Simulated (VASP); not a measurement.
# CoP3Os (Pm) in VASP: relaxation of cell and atoms with PBE

Aim: the relaxation of cell and atoms of CoP3Os with PBE.

Program: VASP 6.6.1. These are calculated values, not measurements. Logs are shortened: lines on timing, memory, paths and dates and some standing lists are left out, and cuts for length are marked.

## 1. The cell of the first run

The structure is monoclinic, space group Pm (No. 6). Conventional cell: a = 4.591 Å, b = 3.512 Å, c = 9.610 Å, α = 90.00°, β = 103.08°, γ = 90.00°. Within 2.9 Å of Co (site symmetry m) lie 5 P at 2.19 to 2.52 Å and 2 Os at 2.84 Å. Within 3.2 Å of Co (site symmetry m) lie 5 P at 2.28 to 2.38 Å and 4 Os at 3.03 to 3.10 Å. P (site symmetry m) has 4 P at 2.21 to 2.93 Å and 2 Os at 2.37 Å and 1 Co at 2.52 Å within 3.0 Å. Within 3.0 Å of P (site symmetry m) lie 4 P at 2.19 to 2.99 Å and 2 Co at 2.25 to 2.38 Å and 2 Os at 2.39 Å. Within 3.2 Å of P (site symmetry m) lie 2 Co at 2.32 to 2.39 Å and 2 Os at 2.40 Å and 5 P at 2.57 to 3.15 Å. Within 3.0 Å of P (site symmetry m) lie 5 P at 2.27 to 2.99 Å and 2 Co at 2.36 to 2.38 Å and 2 Os at 2.38 Å. P (site symmetry m) has 5 P at 2.21 to 2.88 Å and 1 Co at 2.28 Å and 2 Os at 2.41 Å within 2.9 Å. P (site symmetry m) has 4 P at 2.19 to 2.87 Å and 2 Co at 2.19 to 2.28 Å and 2 Os at 2.36 Å within 2.9 Å.

## 2. Relaxation of cell and atoms, PBE

The input, INCAR:

```
SYSTEM = CoP3Os
  ALGO = Normal
  EDIFF = 1E-6
  EDIFFG = -0.04
  ENCUT = 600
  GGA = PE
  IBRION = 2
  ISIF = 3
  ISMEAR = 0
  LASPH = .TRUE.
  LCHARG = .FALSE.
  LREAL = .FALSE.
  LWAVE = .FALSE.
  NELM = 100
  NSW = 90
  PREC = Accurate
  SIGMA = 0.1
```

The input, KPOINTS:

```
k-points
0
G
  4 6 2
  0 0 0
```

The input, POSCAR:

```
CoP3Os
1.0
    4.5905997574      0.0000000000      0.0000000000
    0.0000000000      3.5122935227      0.0000000000
   -2.1748119289      0.0000000000      9.3604854475
Co P Os
2 6 2
Direct
    0.2139364211      0.0000000000      0.3204229980
    0.4605367474      0.0000000000      0.7463500522
    0.0611142915      0.0000000000      0.0516133693
    0.5860349856      0.0000000000      0.5187475400
    0.6946887247      0.0000000000      0.2643003107
    0.9921729975      0.0000000000      0.8096761925
    0.5682300803      0.0000000000      0.9899144319
    0.1177113375      0.0000000000      0.5339849257
    0.4072493754      0.5000000000      0.1272392192
    0.8983250389      0.5000000000      0.6377509603
```

Potentials or basis: VASP PAW PBE potentials, release 64 (Co, P, Os).

Launch:

```bash
$ cat potpaw_PBE.64/Co/POTCAR potpaw_PBE.64/P/POTCAR potpaw_PBE.64/Os/POTCAR > POTCAR
$ mpirun -np 1 vasp_std > vasp.out
```

OUTCAR:

```text
SYSTEM = CoP3Os
   EDIFF = 1E-6
   EDIFFG = -0.04
   ENCUT = 600
   GGA = PE
   IBRION = 2
   ISIF = 3
   ISMEAR = 0
   LASPH = .TRUE.
   LREAL = .FALSE.
   NELM = 100
   NSW = 90
   PREC = Accurate

 ion  position               nearest neighbor table
   1  0.214  0.000  0.320-   8 2.19   4 2.25   5 2.32   5 2.39   3 2.52   9 2.84   9 2.84
   2  0.461  0.000  0.746-   8 2.28   7 2.28   6 2.36   6 2.38   4 2.38  10 3.03  10 3.03  10 3.10
                            10 3.10
   3  0.061  0.000  0.052-   7 2.21   6 2.27   9 2.37   9 2.37   1 2.52   7 2.53   5 2.93
   4  0.586  0.000  0.519-   8 2.19   1 2.25   2 2.38  10 2.39  10 2.39   8 2.41   5 2.60
   5  0.695  0.000  0.264-   1 2.32   1 2.39   9 2.40   9 2.40   7 2.57   4 2.60   8 2.87   3 2.93

   6  0.992  0.000  0.810-   3 2.27   2 2.36   2 2.38  10 2.38  10 2.38   7 2.81   8 2.84   7 2.88

   7  0.568  0.000  0.990-   3 2.21   2 2.28   9 2.41   9 2.41   3 2.53   5 2.57   6 2.81   6 2.88

   8  0.118  0.000  0.534-   4 2.19   1 2.19   2 2.28  10 2.36  10 2.36   4 2.41   6 2.84   5 2.87

   9  0.407  0.500  0.127-   3 2.37   3 2.37   5 2.40   5 2.40   7 2.41   7 2.41   1 2.84   1 2.84

  10  0.898  0.500  0.638-   8 2.36   8 2.36   6 2.38   6 2.38   4 2.39   4 2.39   2 3.03   2 3.03
                             2 3.10   2 3.10

  LATTYP: Found a simple monoclinic cell.
 ALAT       =     4.5905997574
 B/A-ratio  =     0.7651055871
 C/A-ratio  =     2.0933675178
 COS(beta)  =    -0.2263115901

  Lattice vectors:

 A1 = (   4.5905997574,   0.0000000000,   0.0000000000)
 A2 = (   0.0000000000,   3.5122935227,   0.0000000000)
 A3 = (  -2.1748119289,   0.0000000000,   9.3604854475)

Analysis of symmetry for initial positions (statically):
=====================================================================
 Subroutine PRICEL returns:
 Original cell was already a primitive cell.

 Routine SETGRP: Setting up the symmetry group for a
 simple monoclinic supercell.

 Subroutine GETGRP returns: Found  2 space group operations
 (whereof  2 operations were pure point group operations)
 out of a pool of  4 trial point group operations.

The static configuration has the point symmetry C_1h.

Analysis of symmetry for dynamics (positions and initial velocities):
=====================================================================
 Subroutine PRICEL returns:
 Original cell was already a primitive cell.

 Routine SETGRP: Setting up the symmetry group for a
 simple monoclinic supercell.

 Subroutine GETGRP returns: Found  2 space group operations
 (whereof  2 operations were pure point group operations)
 out of a pool of  4 trial point group operations.

The dynamic configuration has the point symmetry C_1h.

 Subroutine INISYM returns: Found  2 space group operations
 (whereof  2 operations are pure point group operations),
 and found     1 'primitive' translations

----------------------------------------------------------------------------------------

                                     Primitive cell

  volume of cell :     150.9241

  direct lattice vectors                    reciprocal lattice vectors
     4.590599757  0.000000000  0.000000000     0.217836460  0.000000000  0.050612047
     0.000000000  3.512293523  0.000000000     0.000000000  0.284714245  0.000000000
    -2.174811929  0.000000000  9.360485448     0.000000000  0.000000000  0.106832066

  length of vectors
     4.590599757  3.512293523  9.609812420     0.223638777  0.284714245  0.106832066

  position of ions in fractional coordinates (direct lattice)
     0.213936421  0.000000000  0.320422998
     0.460536747  0.000000000  0.746350052
     0.061114291  0.000000000  0.051613369
     0.586034986  0.000000000  0.518747540
     0.694688725  0.000000000  0.264300311
     0.992172997  0.000000000  0.809676192
     0.568230080  0.000000000  0.989914432
     0.117711337  0.000000000  0.533984926
     0.407249375  0.500000000  0.127239219
     0.898325039  0.500000000  0.637750960

  ion indices of the primitive-cell ions
   primitive index   ion index
                 1           1
                 2           2
                 3           3
                 4           4
                 5           5
                 6           6
                 7           7
                 8           8
                 9           9
                10          10

----------------------------------------------------------------------------------------

 KPOINTS: k-points

Automatic generation of k-mesh.
 Grid dimensions read from file:
 generate k-points for:    4    6    2

 Generating k-lattice:

  Cartesian coordinates                     Fractional coordinates (reciprocal lattice)
     0.054459115  0.000000000  0.012653012     0.250000000  0.000000000 -0.000000000
     0.000000000  0.047452374  0.000000000     0.000000000  0.166666667  0.000000000
     0.000000000  0.000000000  0.053416033     0.000000000  0.000000000  0.500000000

  Length of vectors
     0.055909694  0.047452374  0.053416033

  Shift w.r.t. Gamma in fractional coordinates (k-lattice)
     0.000000000  0.000000000  0.000000000

 Subroutine IBZKPT returns following result:
 ===========================================

 Found     24 irreducible k-points:

 Following reciprocal coordinates:
            Coordinates               Weight
  0.000000  0.000000  0.000000      1.000000
  0.250000  0.000000  0.000000      2.000000
  0.500000  0.000000  0.000000      1.000000
  0.000000  0.166667  0.000000      2.000000
  0.250000  0.166667  0.000000      4.000000
  0.500000  0.166667  0.000000      2.000000
[... 16 lines left out ...]
  0.250000  0.500000  0.500000      2.000000
  0.500000  0.500000  0.500000      1.000000
   k-points           NKPTS =     24   k-points in BZ     NKDIM =     24   number of bands    NBANDS=     38
   number of dos      NEDOS =    301   number of ions     NIONS =     10
   total plane-waves  NPLWV =  89600
   dimension x,y,z NGX =    40 NGY =   28 NGZ =   80
   dimension x,y,z NGXF=    80 NGYF=   56 NGZF=  160
   ions per type =               2   6   2
   NGX,Y,Z   is equivalent  to a cutoff of  14.49, 13.25, 13.84 a.u.
   NGXF,Y,Z  is equivalent  to a cutoff of  28.97, 26.51, 27.68 a.u.
 SYSTEM =  CoP3Os
   PREC   = accura    normal or accurate (medium, high low for compatibility)
   ISTART =      0    job   : 0-new  1-cont  2-samecut
   ICHARG =      2    charge: 1-file 2-atom 10-const
   ISPIN  =      1    spin polarized calculation?
   LNONCOLLINEAR =      F non collinear calculations
   LSORBIT =      F    spin-orbit coupling
   LASPH  =      T    aspherical Exc in radial PAW
   ENCUT  =  600.0 eV  44.10 Ry    6.64 a.u.   9.17  7.01 19.19*2*pi/ulx,y,z
   NELM   =    100;   NELMIN=  2; NELMDL= -5     # of ELM steps
   EDIFF  = 0.1E-05   stopping-criterion for ELM
   LREAL  =      F    real-space projection
   EDIFFG = -.4E-01   stopping-criterion for IOM
   NSW    =     90    number of steps for IOM
   IBRION =      2    ionic relax: 0-MD 1-quasi-New 2-CG
   NFREE  =      1    steps in history (QN), initial steepest desc. (CG)
   ISIF   =      3    stress and relaxation
   ISYM   =      2    0-nonsym 1-usesym 2-fastsym
   POTIM  = 0.5000    time-step for ionic-motion
   TEBEG  =    0.0;   TEEND  =   0.0 temperature during run
   PSTRESS=    0.0 pullay stress
   NELECT =      64.0000    total number of electrons
   NUPDOWN=      -1.0000    fix difference up-down
   EMIN   =  10.00;   EMAX   =-10.00  energy-range for DOS
   EFERMI =   0.00;   METHOD = LEGACY
   ISMEAR =     0;   SIGMA  =   0.10  broadening in eV -4-tet -1-fermi 0-gaus
   EFERMI_NEDOS =   21; number of points for ismear=-14 and -15
   IALGO  =     38    algorithm
   IMIX   =      4    mixing-type and parameters
     AMIX     =   0.40;   BMIX     =  1.00
     AMIX_MAG =   1.60;   BMIX_MAG =  1.00
  volume/ion in A,a.u.               =      15.09       101.85
  Fermi-wavevector in a.u.,A,eV,Ry     =   1.229934  2.324239 20.582059  1.512739
  Thomas-Fermi vector in A             =   2.364802
   LORBIT       =      0    0 simple, 1 ext, 2 COOP (PROOUT), +10 PAW based schemes
   GGA     = PE    functional components
   LHFCALC =     F    Hartree Fock is set to
   AEXX    =    0.0000 exact exchange contribution
   IVDW    =     0    specifies the selected vdW correction
   LEPSILON=     F    determine dielectric tensor
   LRPA    =     F    only Hartree local field effects (RPA)
 conjugate gradient relaxation of ions
 non-spin polarized calculation
 Gauss-broadening in eV      SIGMA  =   0.10
  energy-cutoff  :      600.00
  volume of cell :      150.92
 maximum number of plane-waves:      5064
 NGX is ok and might be reduce to    40
   NGX = 19   NGY = 15   NGZ = 39

--------------------------------------- Ionic step        1  -------------------------------------------

 number of electron      63.9999993 magnetization

 Free energy of the ion-electron system (eV)
  ---------------------------------------------------
  ext. energy  EPLUGINS =         0.00000000
  ---------------------------------------------------
  free energy    TOTEN  =       -68.93014388 eV

  energy without entropy =      -68.89255692  energy(sigma->0) =      -68.91135040

------------------------ aborting loop because EDIFF is reached ----------------------------------------

  FORCE on cell =-STRESS in cart. coord.  units (eV):
  Direction    XX          YY          ZZ          XY          YZ          ZX
  --------------------------------------------------------------------------------------
  -------------------------------------------------------------------------------------
  Total        0.0915349      0.3737223      0.1212819      0.0000000      0.0000000      0.1683679
  in kB        0.9717142      3.9673546      1.2875021      0.0000000      0.0000000      1.7873571
  external PRESSURE =       2.0755236 kB  Pullay stress =       0.0000000 kB
[... 337 lines left out ...]
  energy  without entropy=      -68.8975270232  energy(sigma->0) =      -68.91495731

--------------------------------------- Ionic step        9  -------------------------------------------

 number of electron      63.9999991 magnetization

 Free energy of the ion-electron system (eV)
  ---------------------------------------------------
  ext. energy  EPLUGINS =         0.00000000
  ---------------------------------------------------
  free energy    TOTEN  =       -68.93263101 eV

  energy without entropy =      -68.89778948  energy(sigma->0) =      -68.91521025

 E-fermi :   8.0774     XC(G=0): -11.4528

 val. band max:        8.0699189322   @ k =   0.0000   0.0000   0.0000
 cond. band min:       8.0839987248   @ k =   0.2500   0.0000   0.5000
 fundamental gap:      0.0140797925
 Fermi energy:         8.0774045669

 k-point     1 :       0.0000    0.0000    0.0000
  band No.  band energies     occupation
      1      -7.2419      2.00000
      2      -6.4353      2.00000
      3      -4.3325      2.00000
      4      -2.1904      2.00000
      5      -0.6910      2.00000
      6      -0.5001      2.00000
[... 1010 lines left out ...]
  FREE ENERGIE OF THE ION-ELECTRON SYSTEM (eV)
  ---------------------------------------------------
  free  energy   TOTEN  =       -68.9326310123 eV

  energy  without entropy=      -68.8977894819  energy(sigma->0) =      -68.91521025

 reached required accuracy - stopping structural energy minimisation
```

Wall time 18 min (1 thread of Intel Xeon Platinum 8488C (Sapphire Rapids), shared host); peak memory 0.39 GiB.

Results:

- Free energy: -68.9326 eV
- Relaxed volume: 15.11 Å³/atom
- Relaxed cell: a = 4.594 Å, b = 3.515 Å, c = 9.599 Å, α = 90.00°, β = 102.91°, γ = 90.00°
- Space group after relaxing (to 0.1 Å): Pm (No. 6)
- Energy gained by relaxing: 0.2 meV/atom
- Ionic steps: 9
- Pressure after relaxing: 0.0 GPa
- Largest force after relaxing: 0.033 eV/Å
- Band gap on the k mesh: zero (bands 32 and 33 overlap by 0.59 eV)

Forces in eV/Å, atoms in the order of the input:
```
Co  -0.032  0.000  0.007
Co   0.006  0.000 -0.015
P   -0.003  0.000  0.002
P    0.015  0.000 -0.018
P   -0.011  0.000  0.002
P    0.010  0.000  0.011
P    0.003  0.000  0.001
P    0.005  0.000  0.010
Os  -0.005  0.000  0.005
Os   0.013  0.000 -0.006
```

The path:
```tsv
step	energy change (eV)	largest force (eV/Å)	pressure (GPa)	volume (Å³)
1	0.0000	0.0822	0.21	150.92
2	-0.0009	0.0713	-0.36	151.35
3	-0.0011	0.0626	-0.24	151.23
4	-0.0019	0.0423	0.00	150.98
5	-0.0018	0.0549	0.16	150.87
6	-0.0019	0.0447	0.12	150.93
7	-0.0022	0.0402	0.01	151.06
8	-0.0022	0.0426	-0.01	151.07
9	-0.0025	0.0326	-0.02	151.10
```

Final structure:
```
CELL_PARAMETERS angstrom
4.59420 0.00000 0.00771
0.00000 3.51530 0.00000
-2.16078 0.00000 9.35240
ATOMIC_POSITIONS crystal
Co 0.21346 0.00000 0.31946
Co 0.46319 0.00000 0.74731
P 0.06006 0.00000 0.05114
P 0.58538 0.00000 0.51849
P 0.69371 0.00000 0.26479
P 0.99313 0.00000 0.80940
P 0.56842 0.00000 0.99039
P 0.11958 0.00000 0.53454
Os 0.40550 0.50000 0.12738
Os 0.89758 0.50000 0.63709
```

Levels at points of the mesh, in eV from the Fermi level:
```csv
k point,band 29,band 30,band 31,band 32,band 33,band 34,band 35,band 36
"(0.00, 0.00, 0.00)",-0.94,-0.68,-0.52,-0.37,-0.01,0.79,1.23,1.49
"(0.50, 0.00, 0.00)",-0.77,-0.57,-0.24,0.09,0.54,1.24,1.76,2.02
"(0.00, 0.50, 0.00)",-0.64,-0.38,-0.33,-0.24,-0.11,0.66,1.01,1.25
"(0.50, 0.50, 0.00)",-0.72,-0.41,-0.25,-0.04,0.12,0.15,0.44,1.40
"(0.00, 0.00, 0.50)",-0.86,-0.70,-0.56,-0.42,-0.37,0.25,1.37,1.95
"(0.50, 0.00, 0.50)",-0.85,-0.59,-0.08,0.11,0.67,1.25,1.76,2.08
"(0.00, 0.50, 0.50)",-0.78,-0.59,-0.34,-0.28,-0.14,1.01,1.03,1.05
"(0.50, 0.50, 0.50)",-1.03,-0.47,-0.38,-0.05,0.19,0.34,0.93,1.21
```

Caveat: spin-orbit coupling is left out, which moves the levels of the heavy elements; the run has no spin polarisation.
